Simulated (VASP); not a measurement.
# Sb (I4/mmm) in VASP: single point with PBEsol

Aim: the single point of Sb with PBEsol.

All numbers are computed with VASP 6.6.1; they aren't measurements. Logs are shortened: lines on timing, memory, paths and dates and some standing lists are left out, and cuts for length are marked.

**1. The cell of the first run**

The structure is tetragonal, space group I4/mmm (No. 139). The conventional cell has a = 3.260 Å, b = 3.260 Å, c = 4.564 Å, α = 90.00°, β = 90.00°, γ = 90.00°. Sb (site symmetry 4/mmm) has 12 Sb at 3.24 to 3.26 Å within 4.3 Å.

**2. Single point, PBEsol (zz strain of -1 %)**

The input, INCAR:

```
SYSTEM = Sb
  PREC = Accurate
  ENCUT = 500
  EDIFF = 1E-6
  ISMEAR = -1
  SIGMA = 0.03
  LREAL = .False.
  LASPH = .True.
  NELM = 120
  ALGO = Normal
  ISIF = 2
  LWAVE = .False.
  LCHARG = .False.
  GGA = PS
  NBANDS = 8
  GGA_COMPAT = .False.
```

The input, KPOINTS:

```
Automatic mesh
0
Gamma
  14 14 14
  0 0 0
```

The input, POSCAR:

```
Sb
1.0
    0.0000000000      2.3050000000      2.2819500000
    2.3050000000      0.0000000000      2.2819500000
    2.3050000000      2.3050000000      0.0000000000
Sb
1
Direct
    0.0000000000      0.0000000000      0.0000000000
```

Potentials or basis: VASP PAW PBE potentials, release 64 (Sb).

On the command line:

```sh
> cat potpaw_PBE.64/Sb/POTCAR > POTCAR
> mpirun -np 1 vasp_std > vasp.out
```

OUTCAR:

```text
SYSTEM = Sb
   PREC = Accurate
   ENCUT = 500
   EDIFF = 1E-6
   ISMEAR = -1
   LREAL = .False.
   LASPH = .True.
   NELM = 120
   ISIF = 2
   GGA = PS

 ion  position               nearest neighbor table
   1  0.000  0.000  0.000-

  LATTYP: Found a body centered tetragonal cell.
 ALAT       =     3.2597622613
 C/A-ratio  =     1.4000714267

  Lattice vectors:

 A1 = (   0.0000000000,  -2.3050000000,  -2.2819500000)
 A2 = (   0.0000000000,   2.3050000000,  -2.2819500000)
 A3 = (   2.3050000000,   0.0000000000,   2.2819500000)

Analysis of symmetry for initial positions (statically):
=====================================================================
 Subroutine PRICEL returns:
 Original cell was already a primitive cell.

 Routine SETGRP: Setting up the symmetry group for a
 body centered tetragonal supercell.

 Subroutine GETGRP returns: Found 16 space group operations
 (whereof 16 operations were pure point group operations)
 out of a pool of 16 trial point group operations.

The static configuration has the point symmetry D_4h.

Analysis of symmetry for dynamics (positions and initial velocities):
=====================================================================
 Subroutine PRICEL returns:
 Original cell was already a primitive cell.

 Routine SETGRP: Setting up the symmetry group for a
 body centered tetragonal supercell.

 Subroutine GETGRP returns: Found 16 space group operations
 (whereof 16 operations were pure point group operations)
 out of a pool of 16 trial point group operations.

The dynamic configuration has the point symmetry D_4h.

 Subroutine INISYM returns: Found 16 space group operations
 (whereof 16 operations are pure point group operations),
 and found     1 'primitive' translations

----------------------------------------------------------------------------------------

                                     Primitive cell

  volume of cell :      24.2481

  direct lattice vectors                    reciprocal lattice vectors
     0.000000000  2.305000000  2.281950000    -0.216919740  0.216919740  0.219110848
     2.305000000  0.000000000  2.281950000     0.216919740 -0.216919740  0.219110848
     2.305000000  2.305000000  0.000000000     0.216919740  0.216919740 -0.219110848

  length of vectors
     3.243504401  3.243504401  3.259762261     0.376985292  0.376985292  0.376985292

  position of ions in fractional coordinates (direct lattice)
     0.000000000  0.000000000  0.000000000

[... 75 lines left out ...]
   EDIFF  = 0.1E-05   stopping-criterion for ELM
   LREAL  =      F    real-space projection
   EDIFFG = 0.1E-04   stopping-criterion for IOM
   NSW    =      0    number of steps for IOM
   IBRION =     -1    ionic relax: 0-MD 1-quasi-New 2-CG
   NFREE  =      0    steps in history (QN), initial steepest desc. (CG)
   ISIF   =      2    stress and relaxation
   ISYM   =      2    0-nonsym 1-usesym 2-fastsym
   POTIM  = 0.5000    time-step for ionic-motion
   TEBEG  =    0.0;   TEEND  =   0.0 temperature during run
   PSTRESS=    0.0 pullay stress
   NELECT =       5.0000    total number of electrons
   NUPDOWN=      -1.0000    fix difference up-down
   EMIN   =  10.00;   EMAX   =-10.00  energy-range for DOS
   EFERMI =   0.00;   METHOD = LEGACY
   ISMEAR =    -1;   SIGMA  =   0.03  broadening in eV -4-tet -1-fermi 0-gaus
   EFERMI_NEDOS =   21; number of points for ismear=-14 and -15
   IALGO  =     38    algorithm
   IMIX   =      4    mixing-type and parameters
     AMIX     =   0.40;   BMIX     =  1.00
     AMIX_MAG =   1.60;   BMIX_MAG =  1.00
  volume/ion in A,a.u.               =      24.25       163.63
  Fermi-wavevector in a.u.,A,eV,Ry     =   0.967176  1.827698 12.727290  0.935429
  Thomas-Fermi vector in A             =   2.097040
   LORBIT       =      0    0 simple, 1 ext, 2 COOP (PROOUT), +10 PAW based schemes
   GGA     = PS    functional components
   LHFCALC =     F    Hartree Fock is set to
   AEXX    =    0.0000 exact exchange contribution
   IVDW    =     0    specifies the selected vdW correction
   LEPSILON=     F    determine dielectric tensor
   LRPA    =     F    only Hartree local field effects (RPA)
 non-spin polarized calculation
  energy-cutoff  :      500.00
  volume of cell :       24.25
 maximum number of plane-waves:       636
   NGX = 11   NGY = 11   NGZ = 11

 number of electron       4.9999999 magnetization

 Free energy of the ion-electron system (eV)
  ---------------------------------------------------
  ext. energy  EPLUGINS =         0.00000000
  ---------------------------------------------------
  free energy    TOTEN  =        -4.25815159 eV

  energy without entropy =       -4.25581186  energy(sigma->0) =       -4.25698172

 E-fermi :   9.8412     XC(G=0): -10.7937

 val. band max:        9.8282155272   @ k =   0.4286   0.3571   0.0000
 cond. band min:       9.8803193967   @ k =  -0.1429   0.4286   0.3571
 fundamental gap:      0.0521038695
 Fermi energy:         9.8411715574

 k-point     1 :       0.0000    0.0000    0.0000
  band No.  band energies     occupation
      1      -4.0032      2.00000
      2      15.9172      0.00000
      3      15.9301      0.00000
      4      15.9301      0.00000
      5      20.0387      0.00000
      6      20.1364      0.00000
      7      20.1364      0.00000
      8      20.1998      0.00000
[... 243 lines left out ...]
 k-point    24 :       0.2857    0.1429    0.0000
  band No.  band energies     occupation
      1      -2.3619      2.00000
      2       9.6137      1.99898
      3      12.8852      0.00000
      4      13.4811      0.00000
      5      17.2262      0.00000
      6      18.9655      0.00000
      7      22.6593      0.00000
      8      22.8051      0.00000

 [... further k-points ...]

------------------------ aborting loop because EDIFF is reached ----------------------------------------

  FORCE on cell =-STRESS in cart. coord.  units (eV):
  Direction    XX          YY          ZZ          XY          YZ          ZX
  --------------------------------------------------------------------------------------
  -------------------------------------------------------------------------------------
  Total        0.9819803      0.9819803      0.7971943      0.0000000     -0.0000000     -0.0000000
  in kB       64.8836650     64.8836650     52.6740600      0.0000000     -0.0000000     -0.0000000
  external PRESSURE =      60.8137967 kB  Pullay stress =       0.0000000 kB

 VOLUME and BASIS-vectors are now :
 -----------------------------------------------------------------------------
  energy-cutoff  :      500.00
  volume of cell :       24.25
      direct lattice vectors                 reciprocal lattice vectors
     0.000000000  2.305000000  2.281950000    -0.216919740  0.216919740  0.219110848
     2.305000000  0.000000000  2.281950000     0.216919740 -0.216919740  0.219110848
     2.305000000  2.305000000  0.000000000     0.216919740  0.216919740 -0.219110848

 POSITION                                       TOTAL-FORCE (eV/Angst)
 -----------------------------------------------------------------------------------
      0.00000      0.00000      0.00000         0.000000     -0.000000      0.000000
 -----------------------------------------------------------------------------------
    total drift:                                0.000000     -0.000000     -0.000000

  FREE ENERGIE OF THE ION-ELECTRON SYSTEM (eV)
  ---------------------------------------------------
  free  energy   TOTEN  =        -4.2581515871 eV

  energy  without entropy=       -4.2558118551  energy(sigma->0) =       -4.25698172
```

OSZICAR:

```text
N       E                     dE             d eps       ncg     rms          rms(c)
DAV:   1     0.438655823341E+01    0.43866E+01   -0.16694E+03  3976   0.400E+02
DAV:   2    -0.417734149896E+01   -0.85639E+01   -0.82546E+01  5368   0.529E+01
DAV:   3    -0.426555659915E+01   -0.88215E-01   -0.88042E-01  4808   0.596E+00
DAV:   4    -0.426577832526E+01   -0.22173E-03   -0.22172E-03  6216   0.360E-01
DAV:   5    -0.426577863871E+01   -0.31345E-06   -0.31479E-06  4952   0.835E-03    0.200E+00
DAV:   6    -0.426098024054E+01    0.47984E-02   -0.14183E-03  5040   0.179E-01    0.116E+00
DAV:   7    -0.425816002769E+01    0.28202E-02   -0.30216E-03  4536   0.260E-01    0.326E-02
DAV:   8    -0.425815186141E+01    0.81663E-05   -0.29117E-05  5520   0.441E-02    0.790E-03
DAV:   9    -0.425815158708E+01    0.27433E-06   -0.40115E-07  5512   0.447E-03
   1 F= -.42581516E+01 E0= -.42569817E+01  d E =-.233973E-02
```

It took 34 s on 1 thread of Intel Xeon 8481C, shared host; peak memory 0.17 GiB.

What came out:

- Free energy: -4.2582 eV
- Pressure: 6.1 GPa
- Band gap on the k mesh: zero (an odd number of electrons rules out a gap without spin polarisation)

Stress tensor (GPa, compression positive):
```
6.49 0.00 0.00
0.00 6.49 0.00
0.00 0.00 5.27
```

Caveat: the cell differs from its parent crystal (zz strain of -1 %); the cell stands under pressure; the PAW data sets were made with another functional, which shifts forces and pressure a little; spin-orbit coupling is left out, which moves the levels of the heavy elements; an odd number of electrons without spin polarisation forces a metal; a magnetic or distorted state may lie lower.

The gap in the log of VASP goes by the Fermi energy; the results here count the filled bands.